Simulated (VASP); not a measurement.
# GaSb in VASP: notebook

Runs on GaSb. Level: PBE+D3(BJ). Tasks: single point.

All numbers are computed with VASP 6.6.1; they aren't measurements. Logs are shortened: lines on timing, memory, paths and dates and some standing lists are left out, and cuts for length are marked.

## (1) The cell of the first run

The cell holds a slab with vacuum, 2 atoms: a = 4.429 Å, b = 4.429 Å, c = 28.000 Å, α = 90.00°, β = 90.00°, γ = 120.00°.

## (2) Single point, PBE+D3(BJ)

Input file INCAR:

```
ALGO     = Normal         # electronic algorithm
DIPOL    = 0.5 0.5 0.500
EDIFF    = 1E-6           # SCF threshold, eV
ENCUT    = 400            # plane-wave cutoff, eV
GGA      = PE             # functional
GGA_COMPAT= False        
IDIPOL   = 3            
ISIF     = 2              # what is computed and relaxed
ISMEAR   = 0              # smearing method
IVDW     = 12             # dispersion correction
LASPH    = True           # aspherical terms in the spheres
LCHARG   = True           # write CHGCAR
LDIPOL   = True         
LELF     = True           # ELF
LREAL    = False          # projectors in reciprocal space
LVACPOTAV= True         
LVHAR    = True         
LWAVE    = False          # write WAVECAR
NBANDS   = 16             # bands
NELM     = 120            # most SCF steps
NELMDL   = -8           
PREC     = Accurate       # precision mode
SIGMA    = 0.1            # smearing width, eV
```

Input file KPOINTS:

```
k-points
0
Gamma
  6 6 1
```

Input file POSCAR:

```
GaSb
1.0
    4.4293168774      0.0000000000      0.0000000000
   -2.2146584387      3.8359009372      0.0000000000
    0.0000000000      0.0000000000     28.0000000000
Ga Sb
1 1
Direct
    0.3333333333      0.6666666667      0.5093214286
    0.6666666667      0.3333333333      0.4906785714
```

Potentials or basis: VASP PAW PBE potentials, release 64 (Ga_d, Sb).

The run is started by

```bash
$ cat potpaw_PBE.64/Ga_d/POTCAR potpaw_PBE.64/Sb/POTCAR > POTCAR
$ mpirun -np 1 vasp_std > vasp.out
```

OUTCAR:

```text
EDIFF = 1E-6
   ENCUT = 400
   GGA = PE
   ISIF = 2
   ISMEAR = 0
   IVDW = 12
   LASPH = True
   LREAL = False
   NELM = 120
   NELMDL = -8
   PREC = Accurate
 IVDW          = 12

 ion  position               nearest neighbor table
   1  0.333  0.667  0.509-   2 2.61   2 2.61   2 2.61
   2  0.667  0.333  0.491-   1 2.61   1 2.61   1 2.61

  LATTYP: Found a hexagonal cell.
 ALAT       =     4.4293168774
 C/A-ratio  =     6.3215165623

  Lattice vectors:

 A1 = (   4.4293168774,   0.0000000000,   0.0000000000)
 A2 = (  -2.2146584387,   3.8359009372,   0.0000000000)
 A3 = (   0.0000000000,   0.0000000000,  28.0000000000)

Analysis of symmetry for initial positions (statically):
=====================================================================
 Subroutine PRICEL returns:
 Original cell was already a primitive cell.

 Routine SETGRP: Setting up the symmetry group for a
 hexagonal supercell.

 Subroutine GETGRP returns: Found  6 space group operations
 (whereof  6 operations were pure point group operations)
 out of a pool of 24 trial point group operations.

The static configuration has the point symmetry C_3v.

Analysis of symmetry for dynamics (positions and initial velocities):
=====================================================================
 Subroutine PRICEL returns:
 Original cell was already a primitive cell.

 Routine SETGRP: Setting up the symmetry group for a
 hexagonal supercell.

 Subroutine GETGRP returns: Found  6 space group operations
 (whereof  6 operations were pure point group operations)
 out of a pool of 24 trial point group operations.

The dynamic configuration has the point symmetry C_3v.

 Subroutine INISYM returns: Found  6 space group operations
 (whereof  6 operations are pure point group operations),
 and found     1 'primitive' translations

----------------------------------------------------------------------------------------

                                     Primitive cell

  volume of cell :     475.7318

  direct lattice vectors                    reciprocal lattice vectors
     4.429316877  0.000000000  0.000000000     0.225768449  0.130347475  0.000000000
    -2.214658439  3.835900937  0.000000000     0.000000000  0.260694949  0.000000000
     0.000000000  0.000000000 28.000000000     0.000000000  0.000000000  0.035714286

  length of vectors
     4.429316877  4.429316877 28.000000000     0.260694949  0.260694949  0.035714286

  position of ions in fractional coordinates (direct lattice)
     0.333333333  0.666666667  0.509321429
     0.666666667  0.333333333  0.490678571

  ion indices of the primitive-cell ions
   primitive index   ion index
                 1           1
                 2           2

----------------------------------------------------------------------------------------

 KPOINTS: k-points

Automatic generation of k-mesh.
 Grid dimensions read from file:
 generate k-points for:    6    6    1

 Generating k-lattice:

  Cartesian coordinates                     Fractional coordinates (reciprocal lattice)
     0.037628075  0.021724579  0.000000000     0.166666667  0.000000000  0.000000000
     0.000000000  0.043449158  0.000000000     0.000000000  0.166666667  0.000000000
     0.000000000  0.000000000  0.035714286     0.000000000  0.000000000  1.000000000

  Length of vectors
     0.043449158  0.043449158  0.035714286

  Shift w.r.t. Gamma in fractional coordinates (k-lattice)
     0.000000000  0.000000000  0.000000000

 Subroutine IBZKPT returns following result:
 ===========================================

 Found      7 irreducible k-points:

 Following reciprocal coordinates:
            Coordinates               Weight
  0.000000  0.000000  0.000000      1.000000
  0.166667  0.000000  0.000000      6.000000
  0.333333  0.000000  0.000000      6.000000
  0.500000  0.000000  0.000000      3.000000
  0.166667  0.166667  0.000000      6.000000
  0.333333  0.166667  0.000000     12.000000
  0.333333  0.333333  0.000000      2.000000
   k-points           NKPTS =      7   k-points in BZ     NKDIM =      7   number of bands    NBANDS=     16
   number of dos      NEDOS =    301   number of ions     NIONS =      2
   total plane-waves  NPLWV = 172800
   dimension x,y,z NGX =    30 NGY =   30 NGZ =  192
   dimension x,y,z NGXF=    60 NGYF=   60 NGZF=  384
   ions per type =               1   1
   NGX,Y,Z   is equivalent  to a cutoff of  11.26, 11.26, 11.40 a.u.
   NGXF,Y,Z  is equivalent  to a cutoff of  22.52, 22.52, 22.80 a.u.
 SYSTEM =  unknown system
   PREC   = accura    normal or accurate (medium, high low for compatibility)
   ISTART =      0    job   : 0-new  1-cont  2-samecut
   ICHARG =      2    charge: 1-file 2-atom 10-const
   ISPIN  =      1    spin polarized calculation?
   LNONCOLLINEAR =      F non collinear calculations
   LSORBIT =      F    spin-orbit coupling
   LASPH  =      T    aspherical Exc in radial PAW
   ENCUT  =  400.0 eV  29.40 Ry    5.42 a.u.   7.22  7.22 45.66*2*pi/ulx,y,z
   NELM   =    120;   NELMIN=  2; NELMDL= -8     # of ELM steps
   EDIFF  = 0.1E-05   stopping-criterion for ELM
   LREAL  =      F    real-space projection
   EDIFFG = 0.1E-04   stopping-criterion for IOM
   NSW    =      0    number of steps for IOM
   IBRION =     -1    ionic relax: 0-MD 1-quasi-New 2-CG
   NFREE  =      0    steps in history (QN), initial steepest desc. (CG)
   ISIF   =      2    stress and relaxation
   ISYM   =      2    0-nonsym 1-usesym 2-fastsym
   POTIM  = 0.5000    time-step for ionic-motion
   TEBEG  =    0.0;   TEEND  =   0.0 temperature during run
   PSTRESS=    0.0 pullay stress
   NELECT =      18.0000    total number of electrons
   NUPDOWN=      -1.0000    fix difference up-down
   EMIN   =  10.00;   EMAX   =-10.00  energy-range for DOS
   EFERMI =   0.00;   METHOD = LEGACY
   ISMEAR =     0;   SIGMA  =   0.10  broadening in eV -4-tet -1-fermi 0-gaus
   EFERMI_NEDOS =   21; number of points for ismear=-14 and -15
   IALGO  =     38    algorithm
   IMIX   =      4    mixing-type and parameters
     AMIX     =   0.40;   BMIX     =  1.00
     AMIX_MAG =   1.60;   BMIX_MAG =  1.00
  volume/ion in A,a.u.               =     237.87      1605.20
  Fermi-wavevector in a.u.,A,eV,Ry     =   0.549598  1.038589  4.109744  0.302058
  Thomas-Fermi vector in A             =   1.580798
   LORBIT       =      0    0 simple, 1 ext, 2 COOP (PROOUT), +10 PAW based schemes
   GGA     = PE    functional components
   LHFCALC =     F    Hartree Fock is set to
   AEXX    =    0.0000 exact exchange contribution
   IVDW    =    12    specifies the selected vdW correction
   LEPSILON=     F    determine dielectric tensor
   LRPA    =     F    only Hartree local field effects (RPA)
 non-spin polarized calculation
 Gauss-broadening in eV      SIGMA  =   0.10
  energy-cutoff  :      400.00
  volume of cell :      475.73
 maximum number of plane-waves:      8673
 NGX is ok and might be reduce to    30
   NGX = 15   NGY = 15   NGZ = 91

 dipolmoment           0.000000      0.000000      0.000000 electrons x Angstroem

 number of electron      18.0000001 magnetization

 dipolmoment           0.000000      0.000000     -0.037321 electrons x Angstroem

 Free energy of the ion-electron system (eV)
  ---------------------------------------------------
  ext. energy  EPLUGINS =         0.00000000
  ---------------------------------------------------
  free energy    TOTEN  =        -6.54693650 eV

  energy without entropy =       -6.54469114  energy(sigma->0) =       -6.54581382

 E-fermi :  -3.7007     XC(G=0):  -1.5721

 val. band max:       -3.7970299137   @ k =   0.3333   0.3333   0.0000
 cond. band min:      -3.6341187702   @ k =   0.0000   0.0000   0.0000
 fundamental gap:      0.1629111435
 Fermi energy:        -3.7007122086

 k-point     1 :       0.0000    0.0000    0.0000
  band No.  band energies     occupation
      1     -18.6015      2.00000
      2     -18.5420      2.00000
      3     -18.5420      2.00000
      4     -18.4999      2.00000
      5     -18.4999      2.00000
      6     -13.8120      2.00000
[... 8 lines left out ...]
     15       1.0954      0.00000
     16       1.4658      0.00000

 k-point     2 :       0.1667    0.0000    0.0000
  band No.  band energies     occupation
      1     -18.5967      2.00000
      2     -18.5450      2.00000
      3     -18.5416      2.00000
      4     -18.5019      2.00000
      5     -18.4960      2.00000
      6     -13.5798      2.00000
[... 8 lines left out ...]
     15       1.2431      0.00000
     16       1.4804      0.00000

 k-point     3 :       0.3333    0.0000    0.0000
  band No.  band energies     occupation
      1     -18.5870      2.00000
      2     -18.5515      2.00000
      3     -18.5412      2.00000
      4     -18.5061      2.00000
      5     -18.4879      2.00000
      6     -12.9539      2.00000
[... 8 lines left out ...]
     15       2.6549      0.00000
     16       2.7535      0.00000

 k-point     4 :       0.5000    0.0000    0.0000
  band No.  band energies     occupation
      1     -18.5816      2.00000
      2     -18.5553      2.00000
      3     -18.5410      2.00000
      4     -18.5082      2.00000
      5     -18.4836      2.00000
      6     -12.4500      2.00000
[... 8 lines left out ...]
     15       3.2813      0.00000
     16       3.3757      0.00000

 k-point     5 :       0.1667    0.1667    0.0000
  band No.  band energies     occupation
      1     -18.5891      2.00000
      2     -18.5497      2.00000
      3     -18.5415      2.00000
      4     -18.5049      2.00000
      5     -18.4901      2.00000
      6     -13.1439      2.00000
[... 8 lines left out ...]
     15       1.9752      0.00000
     16       2.3841      0.00000

 k-point     6 :       0.3333    0.1667    0.0000
  band No.  band energies     occupation
      1     -18.5800      2.00000
      2     -18.5558      2.00000
      3     -18.5418      2.00000
      4     -18.5081      2.00000
      5     -18.4842      2.00000
      6     -12.4810      2.00000
[... 8 lines left out ...]
     15       2.9226      0.00000
     16       3.1311      0.00000

 k-point     7 :       0.3333    0.3333    0.0000
  band No.  band energies     occupation
      1     -18.5738      2.00000
      2     -18.5598      2.00000
      3     -18.5424      2.00000
      4     -18.5092      2.00000
      5     -18.4827      2.00000
      6     -12.1590      2.00000
[... 8 lines left out ...]
     15       2.9190      0.00000
     16       3.1763      0.00000

------------------------ aborting loop because EDIFF is reached ----------------------------------------

 Edisp (eV)   -0.27120

 E8    (eV) :    -0.1354

  FORCE on cell =-STRESS in cart. coord.  units (eV):
  Direction    XX          YY          ZZ          XY          YZ          ZX
  --------------------------------------------------------------------------------------
  -------------------------------------------------------------------------------------
  Total      -0.57309    -0.57309     0.09576     0.00000     0.00000     0.00000
  in kB      -1.93006    -1.93006     0.32251     0.00000     0.00000     0.00000
  external pressure =       -1.18 kB  Pullay stress =        0.00 kB

 VOLUME and BASIS-vectors are now :
 -----------------------------------------------------------------------------
  energy-cutoff  :      400.00
  volume of cell :      475.73
      direct lattice vectors                 reciprocal lattice vectors
     4.429316877  0.000000000  0.000000000     0.225768449  0.130347475  0.000000000
    -2.214658439  3.835900937  0.000000000     0.000000000  0.260694949  0.000000000
     0.000000000  0.000000000 28.000000000     0.000000000  0.000000000  0.035714286

 POSITION                                       TOTAL-FORCE (eV/Angst)
 -----------------------------------------------------------------------------------
     -0.00000      2.55727     14.26100        -0.000000      0.000000      0.291937
      2.21466      1.27863     13.73900         0.000000     -0.000000     -0.291937
 -----------------------------------------------------------------------------------
    total drift:                                0.000001      0.000000      0.000933

  FREE ENERGIE OF THE ION-ELECTRON SYSTEM (eV)
  ---------------------------------------------------
  free  energy   TOTEN  =        -6.8181336242 eV

  energy  without entropy=       -6.8158882705  energy(sigma->0) =       -6.81701095

 vacuum level on the upper side and lower side of the slab         0.929         1.326
```

Run time: 97 s. Hardware: 1 thread of Intel Xeon 8481C, shared host; peak memory 0.42 GiB.

What came out:

| Quantity | Value |
| --- | --- |
| Free energy | -6.8181 eV |
| Largest force | 0.292 eV/Å |
| Band gap on the k mesh | 0.16 eV (least direct gap 0.56 eV) |
| Dispersion energy per atom | -0.136 eV |

Forces in eV/Å, atoms in the order of the input:
```
Ga   0.000  0.000  0.292
Sb   0.000  0.000 -0.292
```

Caveat: semilocal functionals underestimate gaps, and a narrow one can read as zero; spin-orbit coupling is left out, which moves the levels of the heavy elements.

## (3) Single point, PBE+D3(BJ)

This run uses another cell than the first one.

Input file INCAR:

```
SYSTEM = GaSb
PREC     = Accurate       ! precision mode
ENCUT    = 400            ! plane-wave cutoff, eV
EDIFF    = 1E-6           ! SCF threshold, eV
ISMEAR   = 0              ! smearing method
SIGMA    = 0.05           ! smearing width, eV
LREAL    = .False.        ! projectors in reciprocal space
LASPH    = .True.         ! aspherical terms in the spheres
NELM     = 120            ! most SCF steps
ALGO     = Normal         ! electronic algorithm
ISIF     = 2              ! what is computed and relaxed
LWAVE    = .False.        ! write WAVECAR
LCHARG   = .False.        ! write CHGCAR
LDIPOL   = .True.       
IDIPOL   = 3            
DIPOL    = 0.5 0.5 0.226
GGA      = PE             ! functional
IVDW     = 12             ! dispersion correction
NBANDS   = 16             ! bands
GGA_COMPAT= .False.      
NELMDL   = -8
```

Input file KPOINTS:

```
regular mesh
0
Gamma
  6 6 1
  0 0 0
```

Input file POSCAR:

```
GaSb
1.0
    4.3491655765      0.0000000000      0.0000000000
   -2.1745827882      3.7664878745      0.0000000000
    0.0000000000      0.0000000000     19.2551451955
Ga Sb
1 1
Direct
    0.3333333333      0.6666666667      0.2443578144
    0.6666666667      0.3333333333      0.2077366833
```

Potentials or basis: VASP PAW PBE potentials, release 64 (Ga_d, Sb).

The run is started by

```bash
$ cat potpaw_PBE.64/Ga_d/POTCAR potpaw_PBE.64/Sb/POTCAR > POTCAR
$ mpirun -np 1 vasp_std > vasp.out
```

OUTCAR:

```text
SYSTEM = GaSb
   PREC = Accurate
   ENCUT = 400
   EDIFF = 1E-6
   ISMEAR = 0
   LREAL = .False.
   LASPH = .True.
   NELM = 120
   ISIF = 2
   GGA = PE
   IVDW = 12
   NELMDL = -8
 IVDW          = 12

 ion  position               nearest neighbor table
   1  0.333  0.667  0.244-   2 2.61   2 2.61   2 2.61
   2  0.667  0.333  0.208-   1 2.61   1 2.61   1 2.61

  LATTYP: Found a hexagonal cell.
 ALAT       =     4.3491655765
 C/A-ratio  =     4.4273194149

  Lattice vectors:

 A1 = (   4.3491655765,   0.0000000000,   0.0000000000)
 A2 = (  -2.1745827882,   3.7664878745,   0.0000000000)
 A3 = (   0.0000000000,   0.0000000000,  19.2551451955)

Analysis of symmetry for initial positions (statically):
=====================================================================
 Subroutine PRICEL returns:
 Original cell was already a primitive cell.

 Routine SETGRP: Setting up the symmetry group for a
 hexagonal supercell.

 Subroutine GETGRP returns: Found  6 space group operations
 (whereof  6 operations were pure point group operations)
 out of a pool of 24 trial point group operations.

The static configuration has the point symmetry C_3v.

[... 148 lines left out ...]
 fundamental gap:      0.9202637642
 Fermi energy:        -2.9532069329

 k-point     1 :       0.0000    0.0000    0.0000
  band No.  band energies     occupation
      1     -17.8099      2.00000
      2     -17.7546      2.00000
      3     -17.7546      2.00000
      4     -17.6896      2.00000
      5     -17.6896      2.00000
      6     -13.1591      2.00000
[... 110 lines left out ...]
      3     -17.7577      2.00000
      4     -17.6994      2.00000
      5     -17.6727      2.00000
      6     -11.3948      2.00000
[... 8 lines left out ...]
     15       3.7214      0.00000
     16       3.7685      0.00000

------------------------ aborting loop because EDIFF is reached ----------------------------------------

 vacuum level on the upper side and lower side of the slab       (xc-potential included)        -0.337         0.126

 Edisp (eV)   -0.28276

 E8    (eV) :    -0.1412

  FORCE on cell =-STRESS in cart. coord.  units (eV):
  Direction    XX          YY          ZZ          XY          YZ          ZX
  --------------------------------------------------------------------------------------
  -------------------------------------------------------------------------------------
  Total      -0.01845    -0.01845    -0.04496    -0.00000     0.00000     0.00000
  in kB      -0.09371    -0.09371    -0.22838    -0.00000     0.00000     0.00000
  external pressure =       -0.14 kB  Pullay stress =        0.00 kB

 VOLUME and BASIS-vectors are now :
 -----------------------------------------------------------------------------
  energy-cutoff  :      400.00
  volume of cell :      315.42
      direct lattice vectors                 reciprocal lattice vectors
     4.349165576  0.000000000  0.000000000     0.229929163  0.132749664  0.000000000
    -2.174582788  3.766487875  0.000000000     0.000000000  0.265499328  0.000000000
     0.000000000  0.000000000 19.255145195     0.000000000  0.000000000  0.051934171

 POSITION                                       TOTAL-FORCE (eV/Angst)
 -----------------------------------------------------------------------------------
     -0.00000      2.51099      4.70515         0.000000     -0.000000      0.020194
      2.17458      1.25550      4.00000        -0.000000      0.000000     -0.020194
 -----------------------------------------------------------------------------------
    total drift:                               -0.000001      0.000001     -0.000091

  FREE ENERGIE OF THE ION-ELECTRON SYSTEM (eV)
  ---------------------------------------------------
  free  energy   TOTEN  =        -6.8612377557 eV

  energy  without entropy=       -6.8612377557  energy(sigma->0) =       -6.86123776

 vacuum level on the upper side and lower side of the slab         1.394         1.850
```

stdout:

```text
POSCAR found type information on POSCAR GaSb
 POSCAR found :  2 types and       2 ions
 scaLAPACK will be used
 LDA part: xc-table for (Slater+PW92), standard interpolation
 POSCAR, INCAR and KPOINTS ok, starting setup
 FFT: planning ... GRIDC
 FFT: planning ... GRID_SOFT
 FFT: planning ... GRID
 WAVECAR not read
 entering main loop
```

It took 36 s on 1 thread of Intel Xeon (Emerald Rapids), shared host; peak memory 0.31 GiB.

What came out:

- Free energy: -6.8612 eV
- Largest force: 0.020 eV/Å
- Band gap on the k mesh: 0.92 eV
- Dispersion energy per atom: -0.141 eV

Forces in eV/Å, atoms in the order of the input:
```
Ga   0.000  0.000  0.020
Sb   0.000  0.000 -0.020
```

Levels at points of the mesh, in eV from the valence-band top:
```tsv
k point	band 7	band 8	band 9	band 10	band 11	band 12
(0.00, 0.00, 0.00)	-2.52	0.00	0.00	0.92	2.93	4.21
(0.50, 0.00, 0.00)	-5.74	-1.34	-0.58	1.28	2.30	5.62
```

Caveat: spin-orbit coupling is left out, which moves the levels of the heavy elements.
